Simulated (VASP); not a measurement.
Wanted: the native input for a VASP 6.6.1 run.

| Item | Value |
| --- | --- |
| Task | single point |
| Functional | r2SCAN |
| Potentials or basis | VASP PAW PBE potentials, release 64 (Mg, Se) |
| Cutoff | 660 eV |
| k mesh | 6 × 6 × 6 |
| Occupations | gaussian, width 0.02 eV |
| Spin | no spin polarisation |
| Dipole correction | no |
| Further INCAR settings | ALGO = Normal; EDIFF = 1e-06; NBANDS = 11 |

Crystal: MgSe.

```
CELL_PARAMETERS angstrom
-0.02379 2.97998 3.00377
2.97998 -0.02379 3.00377
2.95618 2.95618 0.00000
ATOMIC_POSITIONS crystal
Mg 0.99860 0.99860 0.00140
Se 0.25140 0.25140 0.24860
```

This cell differs from its parent crystal: strained cell.

One way to write it, as run:

POSCAR

```
MgSe
1.0
   -0.0237922198      2.9799755322      3.0037677520
    2.9799755322     -0.0237922198      3.0037677520
    2.9561833124      2.9561833124      0.0000000000
Mg Se
1 1
Direct
   -0.0013965017     -0.0013965017      0.0013965017
    0.2513965017      0.2513965017      0.2486034983
```

INCAR.step1

```
SYSTEM = MgSe
ALGO = Normal ; EDIFF = 1E-5
ENCUT = 660 ; GGA = PE
GGA_COMPAT = .FALSE. ; ISMEAR = 0
LASPH = .TRUE. ; LCHARG = .FALSE.
LREAL = .FALSE. ; LWAVE = .TRUE.
NBANDS = 11 ; NELM = 120
PREC = Accurate ; SIGMA = 0.02
```

INCAR.step2

```
SYSTEM = MgSe
ALGO = Normal ; EDIFF = 1E-6
ENCUT = 660 ; GGA_COMPAT = .FALSE.
ISIF = 2 ; ISMEAR = 0
ISTART = 1 ; LASPH = .TRUE.
LCHARG = .FALSE. ; LMIXTAU = .TRUE.
LREAL = .FALSE. ; LWAVE = .FALSE.
METAGGA = R2SCAN ; NBANDS = 11
NELM = 120 ; PREC = Accurate
SIGMA = 0.02
```

KPOINTS

```
k-points
0
G
  6 6 6
  0 0 0
```

Potentials or basis: VASP PAW PBE potentials, release 64 (Mg, Se).

Launch:

```sh
$ cat potpaw_PBE.64/Mg/POTCAR potpaw_PBE.64/Se/POTCAR > POTCAR
$ cp INCAR.step1 INCAR
$ mpirun -np 1 vasp_std > vasp.out
$ cp INCAR.step2 INCAR
$ mpirun -np 1 vasp_std > vasp.out
```

Results of the run:

The pressure is -0.9 GPa and the band gap on the k mesh is 3.19 eV.

Caveat: the cell differs from its parent crystal (strained cell); the PAW data sets were made with another functional, which shifts forces and pressure a little.

Run time: 4.2 min on 1 thread of Intel Xeon 8259CL, with other jobs on the host, peak memory 0.24 GiB.
